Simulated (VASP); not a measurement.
# NaF (Fm-3m) in VASP: single point with HSE06

Aim: the single point of NaF with HSE06.

Everything below comes from runs of VASP 6.6.1. Logs are shortened: lines on timing, memory, paths and dates and some standing lists are left out, and cuts for length are marked.

### 1 The cell of the first run

Symmetry: Fm-3m, No. 225, cubic system. Conventional cell: a = 4.638 Å, b = 4.638 Å, c = 4.638 Å, α = 90.00°, β = 90.00°, γ = 90.00°. Na (site symmetry m-3m) has 6 F at 2.32 Å within 3.1 Å. Within 3.1 Å of F (site symmetry m-3m) lie 6 Na at 2.32 Å.

### 2 Single point, HSE06

Input file POSCAR:

```
NaF
1.0
    0.0000000000      2.3188595978      2.3188595978
    2.3188595978      0.0000000000      2.3188595978
    2.3188595978      2.3188595978      0.0000000000
Na F
1 1
Direct
    0.0000000000      0.0000000000      0.0000000000
    0.5000000000      0.5000000000      0.5000000000
```

Input file INCAR.step1:

```
SYSTEM = NaF
PREC = Accurate
ENCUT = 520
EDIFF = 1E-5
ISMEAR = -1
SIGMA = 0.02
LREAL = .False.
LASPH = .True.
NELM = 60
ALGO = Normal
ISIF = 2
LWAVE = .True.
NBANDS = 14
GGA = PE
```

Input file INCAR.step2:

```
SYSTEM = NaF
PREC = Accurate
ENCUT = 520
EDIFF = 1E-6
ISMEAR = -1
SIGMA = 0.02
LREAL = .False.
LASPH = .True.
NELM = 60
ALGO = Normal
ISIF = 2
LWAVE = .False.
LCHARG = .True.
GGA = PE
LHFCALC = .True.
HFSCREEN = 0.2079
PRECFOCK = Normal
LELF = .True.
LVHAR = .True.
NBANDS = 14
ISTART = 1
```

Input file KPOINTS:

```
Automatic mesh
0
Gamma
  6 6 6
  0 0 0
```

Potentials or basis: VASP PAW PBE potentials, release 64 (Na_pv, F).

On the command line:

```console
$ cat potpaw_PBE.64/Na_pv/POTCAR potpaw_PBE.64/F/POTCAR > POTCAR
$ cp INCAR.step1 INCAR
$ mpirun -np 1 vasp_std > vasp.out
$ cp INCAR.step2 INCAR
$ mpirun -np 1 vasp_std > vasp.out
```

OUTCAR:

```text
SYSTEM = NaF
   PREC = Accurate
   ENCUT = 520
   EDIFF = 1E-6
   ISMEAR = -1
   LREAL = .False.
   LASPH = .True.
   NELM = 60
   ISIF = 2
   GGA = PE
   LHFCALC = .True.
   HFSCREEN = 0.2079
   PRECFOCK = Normal
   ISTART = 1

 ion  position               nearest neighbor table
   1  0.000  0.000  0.000-   2 2.32   2 2.32   2 2.32   2 2.32   2 2.32   2 2.32
   2  0.500  0.500  0.500-   1 2.32   1 2.32   1 2.32   1 2.32   1 2.32   1 2.32

  LATTYP: Found a face centered cubic cell.
 ALAT       =     4.6377191956

  Lattice vectors:

 A1 = (   0.0000000000,   2.3188595978,   2.3188595978)
 A2 = (   2.3188595978,   0.0000000000,   2.3188595978)
 A3 = (   2.3188595978,   2.3188595978,   0.0000000000)

Analysis of symmetry for initial positions (statically):
=====================================================================
 Subroutine PRICEL returns:
 Original cell was already a primitive cell.

 Routine SETGRP: Setting up the symmetry group for a
 face centered cubic supercell.

 Subroutine GETGRP returns: Found 48 space group operations
 (whereof 48 operations were pure point group operations)
 out of a pool of 48 trial point group operations.

The static configuration has the point symmetry O_h .

Analysis of symmetry for dynamics (positions and initial velocities):
=====================================================================
 Subroutine PRICEL returns:
 Original cell was already a primitive cell.

 Routine SETGRP: Setting up the symmetry group for a
 face centered cubic supercell.

 Subroutine GETGRP returns: Found 48 space group operations
 (whereof 48 operations were pure point group operations)
 out of a pool of 48 trial point group operations.

The dynamic configuration has the point symmetry O_h .

 Subroutine INISYM returns: Found 48 space group operations
 (whereof 48 operations are pure point group operations),
 and found     1 'primitive' translations

----------------------------------------------------------------------------------------

                                     Primitive cell

  volume of cell :      24.9375

  direct lattice vectors                    reciprocal lattice vectors
     0.000000000  2.318859598  2.318859598    -0.215623232  0.215623232  0.215623232
     2.318859598  0.000000000  2.318859598     0.215623232 -0.215623232  0.215623232
     2.318859598  2.318859598  0.000000000     0.215623232  0.215623232 -0.215623232

  length of vectors
     3.279362692  3.279362692  3.279362692     0.373470392  0.373470392  0.373470392

  position of ions in fractional coordinates (direct lattice)
     0.000000000  0.000000000  0.000000000
     0.500000000  0.500000000  0.500000000

  ion indices of the primitive-cell ions
   primitive index   ion index
                 1           1
                 2           2

----------------------------------------------------------------------------------------

 KPOINTS: Automatic mesh

Automatic generation of k-mesh.
 Grid dimensions read from file:
 generate k-points for:    6    6    6

 Generating k-lattice:

  Cartesian coordinates                     Fractional coordinates (reciprocal lattice)
    -0.035937205  0.035937205  0.035937205     0.166666667  0.000000000  0.000000000
     0.035937205 -0.035937205  0.035937205     0.000000000  0.166666667  0.000000000
     0.035937205  0.035937205 -0.035937205     0.000000000  0.000000000  0.166666667

  Length of vectors
     0.062245065  0.062245065  0.062245065

  Shift w.r.t. Gamma in fractional coordinates (k-lattice)
     0.000000000  0.000000000  0.000000000

 Subroutine IBZKPT returns following result:
 ===========================================

 Found     16 irreducible k-points:

 Following reciprocal coordinates:
            Coordinates               Weight
  0.000000  0.000000  0.000000      1.000000
  0.166667  0.000000  0.000000      8.000000
  0.333333  0.000000  0.000000      8.000000
  0.500000  0.000000  0.000000      4.000000
  0.166667  0.166667  0.000000      6.000000
  0.333333  0.166667  0.000000     24.000000
[... 8 lines left out ...]
 -0.333333  0.333333  0.166667     24.000000
 -0.333333  0.500000  0.166667     12.000000
   k-points           NKPTS =     16   k-points in BZ     NKDIM =    216   number of bands    NBANDS=     14
   number of dos      NEDOS =    301   number of ions     NIONS =      2
   total plane-waves  NPLWV =  13824
   dimension x,y,z NGX =    24 NGY =   24 NGZ =   24
   dimension x,y,z NGXF=    48 NGYF=   48 NGZF=   48
   ions per type =               1   1
   NGX,Y,Z   is equivalent  to a cutoff of  12.17, 12.17, 12.17 a.u.
   NGXF,Y,Z  is equivalent  to a cutoff of  24.33, 24.33, 24.33 a.u.
 SYSTEM =  NaF
   PREC   = accura    normal or accurate (medium, high low for compatibility)
   ISTART =      1    job   : 0-new  1-cont  2-samecut
   ICHARG =      0    charge: 1-file 2-atom 10-const
   ISPIN  =      1    spin polarized calculation?
   LNONCOLLINEAR =      F non collinear calculations
   LSORBIT =      F    spin-orbit coupling
   LASPH  =      T    aspherical Exc in radial PAW
   ENCUT  =  520.0 eV  38.22 Ry    6.18 a.u.   6.10  6.10  6.10*2*pi/ulx,y,z
   NELM   =     60;   NELMIN=  2; NELMDL=  0     # of ELM steps
   EDIFF  = 0.1E-05   stopping-criterion for ELM
   LREAL  =      F    real-space projection
   EDIFFG = 0.1E-04   stopping-criterion for IOM
   NSW    =      0    number of steps for IOM
   IBRION =     -1    ionic relax: 0-MD 1-quasi-New 2-CG
   NFREE  =      0    steps in history (QN), initial steepest desc. (CG)
   ISIF   =      2    stress and relaxation
   ISYM   =      3    0-nonsym 1-usesym 2-fastsym
   POTIM  = 0.5000    time-step for ionic-motion
   TEBEG  =    0.0;   TEEND  =   0.0 temperature during run
   PSTRESS=    0.0 pullay stress
   NELECT =      14.0000    total number of electrons
   NUPDOWN=      -1.0000    fix difference up-down
   EMIN   =  10.00;   EMAX   =-10.00  energy-range for DOS
   EFERMI =   0.00;   METHOD = LEGACY
   ISMEAR =    -1;   SIGMA  =   0.02  broadening in eV -4-tet -1-fermi 0-gaus
   EFERMI_NEDOS =   21; number of points for ismear=-14 and -15
   IALGO  =     38    algorithm
   IMIX   =      1    mixing-type and parameters
     AMIX     =   0.40;   BMIX     =  1.00
     AMIX_MAG =   1.60;   BMIX_MAG =  1.00
  volume/ion in A,a.u.               =      12.47        84.14
  Fermi-wavevector in a.u.,A,eV,Ry     =   1.350516  2.552105 24.815576  1.823893
  Thomas-Fermi vector in A             =   2.478014
   LORBIT       =      0    0 simple, 1 ext, 2 COOP (PROOUT), +10 PAW based schemes
   GGA     = PE    functional components
   LHFCALC =     T    Hartree Fock is set to
   PRECFOCK=normal    Normal, Fast or Accurate (Low or Medium for compatibility)
   ENCUT4O =  -1.0   cutoff for four orbital integrals eV
   NKREDX  =     1    reduce k-point grid by
   NKREDY  =     1    reduce k-point grid by
   NKREDZ  =     1    reduce k-point grid by
   AEXX    =    0.2500 exact exchange contribution
   HFSCREEN=    0.2079 screening length (either q_TF or 0.3 A-1)
   HFSCREENC=   0.2079 screening length for correlation (either q_TF or 0.3 A-1)
   ENCUTFOCK=  -1.0 apply spherical cutoff to Coloumb kernel
   IVDW    =     0    specifies the selected vdW correction
   LEPSILON=     F    determine dielectric tensor
   LRPA    =     F    only Hartree local field effects (RPA)
 non-spin polarized calculation
  energy-cutoff  :      520.00
  volume of cell :       24.94
 maximum number of plane-waves:       692
  NGX = 20; NGY = 20; NGZ = 20

 number of electron      13.9999982 magnetization

 Free energy of the ion-electron system (eV)
  ---------------------------------------------------
  ext. energy  EPLUGINS =         0.00000000
  ---------------------------------------------------
  free energy    TOTEN  =       -10.31311800 eV

  energy without entropy =      -10.31311800  energy(sigma->0) =      -10.31311800

 E-fermi :  -3.3294     XC(G=0):  -7.4986

 val. band max:       -3.7741359205   @ k =   0.0000   0.0000   0.0000
 cond. band min:       4.6608099364   @ k =   0.0000   0.0000   0.0000
 fundamental gap:      8.4349458569
 Fermi energy:        -3.3294391973

 k-point     1 :       0.0000    0.0000    0.0000
  band No.  band energies     occupation
      1     -24.5001      2.00000
      2     -24.1539      2.00000
      3     -24.1539      2.00000
      4     -24.1539      2.00000
      5      -3.7741      2.00000
      6      -3.7741      2.00000
      7      -3.7741      2.00000
      8       4.6608      0.00000
      9      17.5597      0.00000
     10      17.5597      0.00000
     11      17.5597      0.00000
     12      20.1686      0.00000
     13      22.8047      0.00000
     14      22.8047      0.00000

 k-point     2 :       0.1667    0.0000    0.0000
  band No.  band energies     occupation
      1     -24.7480      2.00000
      2     -24.1565      2.00000
      3     -24.1565      2.00000
      4     -23.8689      2.00000
      5      -4.2495      2.00000
      6      -3.8421      2.00000
      7      -3.8421      2.00000
      8       5.5944      0.00000
      9      15.0019      0.00000
     10      17.9810      0.00000
     11      17.9810      0.00000
     12      21.9267      0.00000
     13      21.9267      0.00000
     14      22.7995      0.00000

 k-point     3 :       0.3333    0.0000    0.0000
  band No.  band energies     occupation
      1     -24.9940      2.00000
      2     -24.1617      2.00000
      3     -24.1617      2.00000
      4     -23.5463      2.00000
      5      -5.0443      2.00000
      6      -3.9753      2.00000
      7      -3.9753      2.00000
      8       7.6336      0.00000
      9      12.5012      0.00000
     10      18.6321      0.00000
     11      18.6321      0.00000
     12      21.4635      0.00000
     13      21.4635      0.00000
     14      22.7198      0.00000

 k-point     4 :       0.5000    0.0000    0.0000
  band No.  band energies     occupation
      1     -25.0823      2.00000
      2     -24.1643      2.00000
      3     -24.1643      2.00000
      4     -23.4188      2.00000
      5      -5.3904      2.00000
      6      -4.0407      2.00000
      7      -4.0407      2.00000
      8       9.2009      0.00000
      9      11.0337      0.00000
     10      18.7438      0.00000
     11      18.7438      0.00000
     12      21.7468      0.00000
     13      21.7468      0.00000
     14      22.3737      0.00000

 k-point     5 :       0.1667    0.1667    0.0000
  band No.  band energies     occupation
      1     -24.7392      2.00000
      2     -24.1662      2.00000
      3     -24.1662      2.00000
      4     -23.8566      2.00000
      5      -4.3036      2.00000
      6      -3.8896      2.00000
      7      -3.8896      2.00000
      8       5.8860      0.00000
      9      14.7555      0.00000
     10      17.8368      0.00000
     11      17.8368      0.00000
[... 140 lines left out ...]
 k-point    14 :       0.5000    0.3333    0.1667
  band No.  band energies     occupation
      1     -24.8367      2.00000
      2     -24.2092      2.00000
      3     -24.1843      2.00000
      4     -23.6553      2.00000
      5      -4.9663      2.00000
      6      -4.3192      2.00000
      7      -4.1249      2.00000
      8       9.2598      0.00000
      9      12.2201      0.00000
     10      15.6182      0.00000
     11      17.5049      0.00000
     12      20.0446      0.00000
     13      23.0433      0.00000
     14      26.0911      0.00000

 k-point    15 :      -0.3333    0.3333    0.1667
  band No.  band energies     occupation
      1     -24.8141      2.00000
      2     -24.2241      2.00000
      3     -24.2020      2.00000
      4     -23.6425      2.00000
      5      -4.9359      2.00000
      6      -4.5273      2.00000
      7      -4.2052      2.00000
      8      10.8784      0.00000
      9      11.4362      0.00000
     10      14.7677      0.00000
     11      16.7094      0.00000
     12      21.3444      0.00000
     13      22.0971      0.00000
     14      26.9086      0.00000

 k-point    16 :      -0.3333    0.5000    0.1667
  band No.  band energies     occupation
      1     -24.6214      2.00000
      2     -24.2641      2.00000
      3     -24.2238      2.00000
      4     -23.7996      2.00000
      5      -4.8908      2.00000
      6      -4.4486      2.00000
      7      -4.3256      2.00000
      8      11.7110      0.00000
      9      11.7139      0.00000
     10      13.1921      0.00000
     11      16.4342      0.00000
     12      20.2176      0.00000
     13      24.8344      0.00000
     14      24.9491      0.00000

------------------------ aborting loop because EDIFF is reached ----------------------------------------

  FORCE on cell =-STRESS in cart. coord.  units (eV):
  Direction    XX          YY          ZZ          XY          YZ          ZX
  --------------------------------------------------------------------------------------
  -------------------------------------------------------------------------------------
  Total        0.0187270      0.0187270      0.0187270      0.0000000     -0.0000000      0.0000000
  in kB        1.2031663      1.2031663      1.2031663      0.0000000     -0.0000000      0.0000000
  external PRESSURE =       1.2031663 kB  Pullay stress =       0.0000000 kB

 VOLUME and BASIS-vectors are now :
 -----------------------------------------------------------------------------
  energy-cutoff  :      520.00
  volume of cell :       24.94
      direct lattice vectors                 reciprocal lattice vectors
     0.000000000  2.318859598  2.318859598    -0.215623232  0.215623232  0.215623232
     2.318859598  0.000000000  2.318859598     0.215623232 -0.215623232  0.215623232
     2.318859598  2.318859598  0.000000000     0.215623232  0.215623232 -0.215623232

 POSITION                                       TOTAL-FORCE (eV/Angst)
 -----------------------------------------------------------------------------------
      0.00000      0.00000      0.00000         0.000000      0.000000     -0.000000
      2.31886      2.31886      2.31886        -0.000000     -0.000000      0.000000
 -----------------------------------------------------------------------------------
    total drift:                                0.000000      0.000000      0.000000

  FREE ENERGIE OF THE ION-ELECTRON SYSTEM (eV)
  ---------------------------------------------------
  free  energy   TOTEN  =       -10.3131180035 eV

  energy  without entropy=      -10.3131180035  energy(sigma->0) =      -10.31311800
```

Wall time 7.7 min (1 thread of AMD EPYC 9R45 (Zen 5), shared host); peak memory 0.21 GiB.

Results:

- Free energy: -10.3131 eV
- Pressure: 0.1 GPa
- Band gap on the k mesh: 8.43 eV

Caveat: the PAW data sets were made with another functional, which shifts forces and pressure a little.
